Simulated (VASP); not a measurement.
# ZrB2: single point with PBEsol

Crystal: ZrB2.

```
Zr B
1.0
     2.92897    0.00000    0.00000
    -1.46449    2.53657    0.00000
     0.00000    0.00000    3.90549
Zr B
1 2
Direct
  0.00000 0.00000 0.00000
  0.33333 0.66667 0.50000
  0.66667 0.33333 0.50000
```

```json
{
  "Program": "VASP 6.6.1",
  "Task": "single point",
  "Functional": "PBEsol",
  "Potentials or basis": "VASP PAW PBE potentials, release 64 (Zr_sv, B)",
  "Cutoff": "520 eV",
  "k mesh": "18 × 18 × 12",
  "Occupations": "gaussian, width 0.15 eV",
  "Spin": "no spin polarisation",
  "Dipole correction": "no",
  "Further INCAR settings": "ALGO = Normal; EDIFF = 1e-07; NBANDS = 16"
}
```

| Item | Value |
| --- | --- |
| Pressure | 17.1 GPa |
| Band gap on the k mesh | zero (bands 9 and 10 overlap by 0.93 eV) |

Stress tensor (GPa, compression positive):
```
 39.21   0.00   0.00
  0.00  39.21   0.00
  0.00   0.00 -27.14
```

Levels at points of the mesh, in eV from the Fermi level:
```
           k point  band 5  band 6  band 7  band 8  band 9  band 10  band 11  band 12  band 13  band 14
(0.00, 0.00, 0.00)  -12.74   -3.17   -2.91   -0.97   -0.97     3.57     3.57     4.44     4.44     7.36
(0.50, 0.00, 0.00)   -8.58   -7.95   -4.50   -2.63   -2.21     2.47     2.92     5.75     6.99     7.07
(0.00, 0.00, 0.50)  -11.11   -6.84   -0.40    0.44    0.44     1.22     1.22     2.61     2.61     7.65
(0.50, 0.00, 0.50)   -9.40   -7.06   -3.89   -3.35   -1.22     2.43     4.41     5.89     6.21     7.09
```

Wall time 41 s on 1 thread of Intel(R) Xeon(R) 6975P-C (Granite Rapids), with other jobs on the host, peak memory 0.24 GiB.

Caveat: the stress differs along the axes, from -27 to 39 GPa; the PAW data sets were made with another functional, which shifts forces and pressure a little.
